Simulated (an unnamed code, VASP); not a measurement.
**AlAs in VASP and in the unnamed code**

Contents of INCAR:

```
SYSTEM = AlAs
  PREC = Accurate
  ENCUT = 500
  EDIFF = 1E-6
  ISMEAR = 0
  SIGMA = 0.026000000000000002
  LREAL = .FALSE.
  LASPH = .TRUE.
  NELM = 120
  ALGO = Normal
  ISIF = 2
  LWAVE = .FALSE.
  LCHARG = .FALSE.
  GGA = PE
  NBANDS = 11
  GGA_COMPAT = .FALSE.
```

Contents of KPOINTS:

```
Automatic mesh
0
G
  8 8 8
  0 0 0
```

File POSCAR:

```
AlAs
1.0
    0.0000000000      2.8304000000      2.8304000000
    2.8304000000      0.0000000000      2.8304000000
    2.8304000000      2.8304000000      0.0000000000
As Al
1 1
Direct
    0.7500000000      0.7500000000      0.7500000000
    0.0000000000      0.0000000000      0.0000000000
```

File input.yaml:

```yaml
crystal:
  lattice:
    - [0.0, 2.8304, 2.8304]
    - [2.8304, 0.0, 2.8304]
    - [2.8304, 2.8304, 0.0]
  atoms:
    - { symbol: As, position: [0.75, 0.75, 0.75] }
    - { symbol: Al, position: [0.0, 0.0, 0.0] }
kpoints:
  mp_grid: { grid: [8, 8, 8] }
scf:
  occupations: { method: gaussian, width: 0.026 }
hamiltonian:
  xc: pbe
  pseudopotentials: { kind: all_electron, lapw: { basis_error: 0.001 } }
output:
  forces: true
  stress: true
  eigenvalues: true
```

Alike in both runs: task single point; functional PBE; k mesh 8 × 8 × 8; occupations gaussian, width 0.026 eV; no spin polarisation.

|  | VASP | unnamed code |
| --- | --- | --- |
| version | VASP 6.6.1 | unnamed code |
| potentials or method | VASP PAW PBE potentials, release 64 (As, Al), cutoff 500 eV | all-electron LAPW, scalar-relativistic |

```tsv
	VASP	unnamed code	unnamed code less VASP
gap on the k mesh at the Fermi level (eV)	1.43	1.44	+0.008
least direct gap on the mesh (eV)	2.06	2.05	-0.008
pressure (GPa)	2.8	2.6	-0.20
```

The unnamed code ran all-electron here, and VASP with PAW potentials.

How long it took:

|  | VASP | unnamed code |
| --- | --- | --- |
| wall time | not given | 13 s |
| run on | 1 core | 1 thread |
| processor | AMD EPYC 7R43 (Zen 3) | Intel Xeon at 2.5 GHz (Skylake/Cascade Lake) |
| launch command | `mpirun -np 1 vasp_std > vasp.out` | `dft run input.yaml --threads 1 --pin off --max-ram 3072MiB --backend cpu --events-out ev --progress --plain --runs-dir out` |

Each time is that of a single run on a shared host, so it is rough. A run may also have computed things that aren't shown. The unnamed code was a development build.
